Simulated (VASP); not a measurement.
Write the native input for VASP 6.6.1 that does the following.

```yaml
Task: relaxation of cell and atoms
Functional: r2SCAN
Potentials_or_basis: VASP PAW PBE potentials, release 64 (Lu)
Cutoff: 600 eV
k_mesh: 11 × 11 × 11
Occupations: fermi-dirac, width 0.1 eV
Spin: no spin polarisation
Dipole_correction: no
Further_INCAR_settings: ALGO = Normal; EDIFF = 1e-07; IBRION = 2; EDIFFG = -0.01; NSW = 80; ISIF = 3
```

The system is Lu.

```xyz
1
Lattice="-1.9464 1.9464 1.9464 1.9464 -1.9464 1.9464 1.9464 1.9464 -1.9464" Properties=species:S:1:pos:R:3 pbc="T T T"
Lu    0.0000    0.0000    0.0000
```

This isn't the form of Lu at room conditions, which is hcp.

The input as run:

POSCAR

```
Lu
1.0
   -1.9464185914      1.9464185914      1.9464185914
    1.9464185914     -1.9464185914      1.9464185914
    1.9464185914      1.9464185914     -1.9464185914
Lu
1
Direct
    0.0000000000      0.0000000000      0.0000000000
```

INCAR.step1

```
PREC     = Accurate       # precision mode
ENCUT    = 600            # plane-wave cutoff, eV
ISMEAR   = -1             # smearing method
SIGMA    = 0.1            # smearing width, eV
LREAL    = False          # projectors in reciprocal space
LASPH    = True           # aspherical terms in the spheres
NELM     = 100            # most SCF steps
GGA      = PE             # functional
ALGO     = Normal         # electronic algorithm
EDIFF    = 1E-4           # SCF threshold, eV
LWAVE    = True           # write WAVECAR
LCHARG   = False          # write CHGCAR
```

INCAR.step2

```
PREC     = Accurate       # precision mode
ENCUT    = 600            # plane-wave cutoff, eV
EDIFF    = 1E-7           # SCF threshold, eV
ISMEAR   = -1             # smearing method
SIGMA    = 0.1            # smearing width, eV
LREAL    = False          # projectors in reciprocal space
LASPH    = True           # aspherical terms in the spheres
NELM     = 100            # most SCF steps
ALGO     = Normal         # electronic algorithm
ISIF     = 3              # what is computed and relaxed
LWAVE    = False          # write WAVECAR
LCHARG   = False          # write CHGCAR
METAGGA  = R2SCAN         # meta-GGA
LMIXTAU  = True         
IBRION   = 2              # ionic algorithm
NSW      = 80             # ionic steps
EDIFFG   = -0.01          # ionic threshold
ISTART   = 1
```

KPOINTS

```
Automatic mesh
0
Gamma
  11 11 11
```

Potentials or basis: VASP PAW PBE potentials, release 64 (Lu).

Launch:

```sh
$ cat potpaw_PBE.64/Lu/POTCAR > POTCAR
$ cp INCAR.step1 INCAR
$ mpirun -np 1 vasp_std > vasp.out
$ cp INCAR.step2 INCAR
$ mpirun -np 1 vasp_std > vasp.out
```

It gave:

```json
{"Relaxed volume": "29.82 Å³/atom", "Relaxed cell": "a = 3.383 Å, b = 3.383 Å, c = 3.383 Å, α = 109.47°, β = 109.47°, γ = 109.47°", "Space group after relaxing (to 0.1 Å)": "Im-3m (No. 229)", "Energy gained by relaxing": "0.6 meV/atom", "Ionic steps": "2", "Pressure after relaxing": "0.0 GPa", "Band gap on the k mesh": "zero (an odd number of electrons rules out a gap without spin polarisation)"}
```

Caveat: the PAW data sets were made with another functional, which shifts forces and pressure a little; spin-orbit coupling is left out, which moves the levels of the heavy elements.

Run time: 11 min on 1 thread of Intel Xeon 8259CL (shared host), peak memory 0.2 GiB.
